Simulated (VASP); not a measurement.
# MoS2 in VASP: single point with LDA

Aim: the single point of MoS2 with LDA.

Program: VASP 6.6.1. These are calculated values, not measurements. Logs are shortened: lines on timing, memory, paths and dates and some standing lists are left out, and cuts for length are marked.

**1. The cell of the first run**

The cell holds a sheet with vacuum, 3 atoms: a = 3.120 Å, b = 3.120 Å, c = 30.040 Å, α = 90.00°, β = 90.00°, γ = 120.00°.

**2. Single point, LDA**

INCAR reads:

```
SYSTEM = MoS2
ALGO = Normal
DIPOL = 0.5 0.5 0.285
EDIFF = 1E-6
ENCUT = 400
GGA = CA
GGA_COMPAT = .FALSE.
IDIPOL = 3
ISIF = 2
ISMEAR = 0
LASPH = .TRUE.
LCHARG = .FALSE.
LDIPOL = .TRUE.
LREAL = .FALSE.
LWAVE = .FALSE.
NBANDS = 20
NELM = 120
NELMDL = -8
PREC = Accurate
SIGMA = 0.03
```

KPOINTS reads:

```
k-points
0
G
  12 12 1
  0 0 0
```

POSCAR reads:

```
MoS2
1.0
    3.1200732043      0.0000000000      0.0000000000
   -1.5600366021      2.7020626566      0.0000000000
    0.0000000000      0.0000000000     30.0399999981
S Mo
2 1
Direct
    0.6666666667      0.3333333333      0.2332572952
    0.6666666667      0.3333333333      0.3366494958
    0.3333333333      0.6666666667      0.2849533955
```

Potentials or basis: VASP PAW LDA potentials, release 64 (S, Mo_sv).

Run with:

```console
$ cat potpaw_LDA.64/S/POTCAR potpaw_LDA.64/Mo_sv/POTCAR > POTCAR
$ mpirun -np 1 vasp_std > vasp.out
```

OUTCAR:

```text
SYSTEM = MoS2
   EDIFF = 1E-6
   ENCUT = 400
   GGA = CA
   ISIF = 2
   ISMEAR = 0
   LASPH = .TRUE.
   LREAL = .FALSE.
   NELM = 120
   NELMDL = -8
   PREC = Accurate

 ion  position               nearest neighbor table
   1  0.667  0.333  0.233-   3 2.38   3 2.38   3 2.38
   2  0.667  0.333  0.337-   3 2.38   3 2.38   3 2.38
   3  0.333  0.667  0.285-   1 2.38   2 2.38   1 2.38   2 2.38   1 2.38   2 2.38

  LATTYP: Found a hexagonal cell.
 ALAT       =     3.1200732043
 C/A-ratio  =     9.6279792271

  Lattice vectors:

 A1 = (   3.1200732043,   0.0000000000,   0.0000000000)
 A2 = (  -1.5600366021,   2.7020626566,   0.0000000000)
 A3 = (   0.0000000000,   0.0000000000,  30.0399999981)

Analysis of symmetry for initial positions (statically):
=====================================================================
 Subroutine PRICEL returns:
 Original cell was already a primitive cell.

 Routine SETGRP: Setting up the symmetry group for a
 hexagonal supercell.

 Subroutine GETGRP returns: Found 12 space group operations
 (whereof  6 operations were pure point group operations)
 out of a pool of 24 trial point group operations.

The static configuration has the point symmetry C_3v.
 The point group associated with its full space group is D_3h.

Analysis of symmetry for dynamics (positions and initial velocities):
=====================================================================
 Subroutine PRICEL returns:
 Original cell was already a primitive cell.

 Routine SETGRP: Setting up the symmetry group for a
 hexagonal supercell.

 Subroutine GETGRP returns: Found 12 space group operations
 (whereof  6 operations were pure point group operations)
 out of a pool of 24 trial point group operations.

The dynamic configuration has the point symmetry C_3v.
 The point group associated with its full space group is D_3h.

 Subroutine INISYM returns: Found 12 space group operations
 (whereof  6 operations are pure point group operations),
 and found     1 'primitive' translations

----------------------------------------------------------------------------------------

                                     Primitive cell

  volume of cell :     253.2562

  direct lattice vectors                    reciprocal lattice vectors
     3.120073204  0.000000000  0.000000000     0.320505301  0.185043822  0.000000000
[... 84 lines left out ...]
   EDIFFG = 0.1E-04   stopping-criterion for IOM
   NSW    =      0    number of steps for IOM
   IBRION =     -1    ionic relax: 0-MD 1-quasi-New 2-CG
   NFREE  =      0    steps in history (QN), initial steepest desc. (CG)
   ISIF   =      2    stress and relaxation
   ISYM   =      2    0-nonsym 1-usesym 2-fastsym
   POTIM  = 0.5000    time-step for ionic-motion
   TEBEG  =    0.0;   TEEND  =   0.0 temperature during run
   PSTRESS=    0.0 pullay stress
   NELECT =      26.0000    total number of electrons
   NUPDOWN=      -1.0000    fix difference up-down
   EMIN   =  10.00;   EMAX   =-10.00  energy-range for DOS
   EFERMI =   0.00;   METHOD = LEGACY
   ISMEAR =     0;   SIGMA  =   0.03  broadening in eV -4-tet -1-fermi 0-gaus
   EFERMI_NEDOS =   21; number of points for ismear=-14 and -15
   IALGO  =     38    algorithm
   IMIX   =      4    mixing-type and parameters
     AMIX     =   0.40;   BMIX     =  1.00
     AMIX_MAG =   1.60;   BMIX_MAG =  1.00
  volume/ion in A,a.u.               =      84.42       569.69
  Fermi-wavevector in a.u.,A,eV,Ry     =   0.766560  1.448588  7.994968  0.587614
  Thomas-Fermi vector in A             =   1.866925
   LORBIT       =      0    0 simple, 1 ext, 2 COOP (PROOUT), +10 PAW based schemes
   GGA     = CA    functional components
   LHFCALC =     F    Hartree Fock is set to
   AEXX    =    0.0000 exact exchange contribution
   IVDW    =     0    specifies the selected vdW correction
   LEPSILON=     F    determine dielectric tensor
   LRPA    =     F    only Hartree local field effects (RPA)
 non-spin polarized calculation
 Gauss-broadening in eV      SIGMA  =   0.03
  energy-cutoff  :      400.00
  volume of cell :      253.26
 maximum number of plane-waves:      4641
   NGX = 11   NGY = 11   NGZ = 97

 dipolmoment           0.000000      0.000000     -0.000007 electrons x Angstroem

 number of electron      26.0000001 magnetization

 dipolmoment           0.000000      0.000000      0.000005 electrons x Angstroem

 Free energy of the ion-electron system (eV)
  ---------------------------------------------------
  ext. energy  EPLUGINS =         0.00000000
  ---------------------------------------------------
  free energy    TOTEN  =       -24.36509319 eV

  energy without entropy =      -24.36509319  energy(sigma->0) =      -24.36509319

 E-fermi :  -3.3118     XC(G=0):  -2.6640

 val. band max:       -3.4460338471   @ k =   0.3333   0.3333   0.0000
 cond. band min:      -1.5770128867   @ k =   0.3333   0.3333   0.0000
 fundamental gap:      1.8690209604
 Fermi energy:        -3.3118326482

 k-point     1 :       0.0000    0.0000    0.0000
  band No.  band energies     occupation
      1     -63.8479      2.00000
      2     -38.2473      2.00000
      3     -37.9501      2.00000
      4     -37.9501      2.00000
      5     -17.6856      2.00000
      6     -16.2896      2.00000
[... 426 lines left out ...]
     19       4.1682      0.00000
     20       6.1495      0.00000

------------------------ aborting loop because EDIFF is reached ----------------------------------------

 vacuum level on the upper side and lower side of the slab       (xc-potential included)        -0.007        -0.008

  FORCE on cell =-STRESS in cart. coord.  units (eV):
  Direction    XX          YY          ZZ          XY          YZ          ZX
  --------------------------------------------------------------------------------------
  -------------------------------------------------------------------------------------
  Total       -0.0276349     -0.0276349     -0.0536383     -0.0000000     -0.0000000      0.0000000
  in kB       -0.1748268     -0.1748268     -0.3393327     -0.0000000     -0.0000000      0.0000000
  external PRESSURE =      -0.2296621 kB  Pullay stress =       0.0000000 kB

 VOLUME and BASIS-vectors are now :
 -----------------------------------------------------------------------------
  energy-cutoff  :      400.00
  volume of cell :      253.26
      direct lattice vectors                 reciprocal lattice vectors
     3.120073204  0.000000000  0.000000000     0.320505301  0.185043822  0.000000000
    -1.560036602  2.702062657  0.000000000     0.000000000  0.370087643  0.000000000
     0.000000000  0.000000000 30.039999998     0.000000000  0.000000000  0.033288948

 POSITION                                       TOTAL-FORCE (eV/Angst)
 -----------------------------------------------------------------------------------
      1.56004      0.90069      7.00705        -0.000000     -0.000000     -0.013570
      1.56004      0.90069     10.11295        -0.000000      0.000000      0.013570
     -0.00000      1.80138      8.56000         0.000000     -0.000000     -0.000000
 -----------------------------------------------------------------------------------
    total drift:                                0.000001     -0.000000      0.000067

  FREE ENERGIE OF THE ION-ELECTRON SYSTEM (eV)
  ---------------------------------------------------
  free  energy   TOTEN  =       -24.3650931908 eV

  energy  without entropy=      -24.3650931908  energy(sigma->0) =      -24.36509319

 vacuum level on the upper side and lower side of the slab         2.699         2.699
```

OSZICAR:

```text
N       E                     dE             d eps       ncg     rms          rms(c)
DAV:   1     0.132166361527E+03    0.13217E+03   -0.11840E+04  1064   0.799E+02
DAV:   2    -0.146754880426E+02   -0.14684E+03   -0.14214E+03  1048   0.198E+02
DAV:   3    -0.256532277752E+02   -0.10978E+02   -0.10921E+02  1000   0.501E+01
[... 18 lines left out ...]
DAV:  22    -0.243650819639E+02   -0.13198E-04   -0.58975E-07   748   0.225E-03    0.931E-04
DAV:  23    -0.243650867611E+02   -0.47972E-05   -0.90916E-08   668   0.959E-04    0.451E-04
DAV:  24    -0.243650906060E+02   -0.38449E-05   -0.97089E-08   636   0.975E-04    0.259E-04
DAV:  25    -0.243650926393E+02   -0.20332E-05   -0.47637E-08   608   0.541E-04    0.185E-04
DAV:  26    -0.243650931908E+02   -0.55148E-06   -0.49028E-09   536   0.316E-04
   1 F= -.24365093E+02 E0= -.24365093E+02  d E =-.479200E-12
```

It took 56 s on 1 thread of Intel Xeon 8481C, shared host; peak memory 0.24 GiB.

Results:

```
Free energy            : -24.3651 eV
Largest force          : 0.014 eV/Å
Band gap on the k mesh : 1.87 eV
```

Forces in eV/Å, atoms in the order of the input:
```
S    0.000  0.000 -0.014
S    0.000  0.000  0.014
Mo   0.000  0.000  0.000
```

Levels at points of the mesh, in eV from the valence-band top:
| k point | band 11 | band 12 | band 13 | band 14 | band 15 | band 16 |
| --- | --- | --- | --- | --- | --- | --- |
| (0.00, 0.00, 0.00) | -1.45 | -1.45 | -0.11 | 2.96 | 2.96 | 3.25 |
| (0.50, 0.00, 0.00) | -1.92 | -0.83 | -0.63 | 2.48 | 2.98 | 3.99 |
